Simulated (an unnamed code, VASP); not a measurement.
Cu: VASP beside the unnamed code

Contents of POSCAR:

```
Cu
1.0
    0.0000000000      1.8075000000      1.8075000000
    1.8075000000      0.0000000000      1.8075000000
    1.8075000000      1.8075000000      0.0000000000
Cu
1
Direct
    0.0000000000      0.0000000000      0.0000000000
```

File INCAR.step1:

```
ALGO = Normal
EDIFF = 1E-5
EDIFFG = -0.005
ENCUT = 600
GGA = PE
GGA_COMPAT = F
IBRION = 2
ISIF = 3
ISMEAR = -1
LASPH = T
LCHARG = F
LREAL = F
LWAVE = T
NBANDS = 12
NELM = 120
NELMIN = 4
NSW = 100
PREC = Accurate
SIGMA = 0.05
```

File INCAR.step2:

```
AEXX = 1.0
AGGAC = 0.0
ALDAC = 0.0
ALGO = Normal
EDIFF = 1E-7
EDIFFG = -0.01
ENCUT = 600
GGA = PE
GGA_COMPAT = F
IBRION = 2
ISIF = 3
ISMEAR = -1
ISTART = 1
LASPH = T
LCHARG = F
LHFCALC = T
LREAL = F
LWAVE = F
NELM = 120
NELMIN = 4
NSW = 60
PREC = Accurate
PRECFOCK = Normal
SIGMA = 0.05
```

Contents of KPOINTS:

```
k-points
0
Gamma
  7 7 7
```

The input input.yaml:

```yaml
crystal:
  lattice:
    - [0.0, 1.8075, 1.8075]
    - [1.8075, 0.0, 1.8075]
    - [1.8075, 1.8075, 0.0]
  atoms:
    - { symbol: Cu, position: [0.0, 0.0, 0.0] }
hamiltonian:
  xc: hf
  pseudopotentials: { kind: paw }
kpoints:
  mp_grid: { grid: [7, 7, 7] }
scf:
  occupations: { method: fermi_dirac, width: 0.05 }
output:
  forces: true
  stress: true
relax:
  f_tol: 0.01
  max_steps: 40
  cell: { stress_tol: 0.05 }
```

Alike in both runs: task relaxation of cell and atoms; functional HF; k mesh 7 × 7 × 7; occupations fermi-dirac, width 0.05 eV; no spin polarisation.

|  | VASP | unnamed code |
| --- | --- | --- |
| version | VASP 6.6.1 | unnamed code |
| potentials or method | VASP PAW PBE potentials, release 64 (Cu) | unnamed-code PAW |
| plane-wave cutoff (eV) | 600 | 420 |
| valence electrons in the cell | 11 | 19 |

The unnamed code gave:

| Property | Result |
| --- | --- |
| gap on the k mesh at the Fermi level, each at its own relaxed structure (eV) | none |
| relaxed volume (Å³/atom) | 15.51 |
| relaxed length of the cell vector where the two differ most in proportion (Å) | 2.799 |

Problem. Which values does VASP return?

Solution. gap on the k mesh at the Fermi level, each at its own relaxed structure (eV): none; relaxed volume (Å³/atom): 15.17; relaxed length of the cell vector where the two differ most in proportion (Å): 2.778.

VASP's potentials were made for PBE, not for HF. A gap of «none» marks a metal or a gap that the smearing closes. VASP's potentials hold 11 valence electrons a cell and the unnamed code's 19, so a difference there can come from the potentials and not from the codes.

The k mesh is coarse, so the values compare programs but aren't converged. Noted on VASP's run: the volume moved by over 15 %. Noted on the unnamed code's run: Pulay correction over one GPa; the volume moved by over 15 %; the plane-wave basis is chosen anew once the cell has moved, so the energies of steps on either side of that aren't comparable.

Run times:

- unnamed code: 92 s of wall time on 2 threads of an Arm Neoverse V2, started by `dft run input.yaml --threads 2 --pin off --max-ram 5632MiB --backend cpu --events-out ev --progress --plain --runs-dir out`.

Each time is that of a single run on a host shared with other jobs, which can slow it. The unnamed code's time covers its whole relaxation, of 10 steps. The unnamed code was a development build. These times show the scale of the cost.
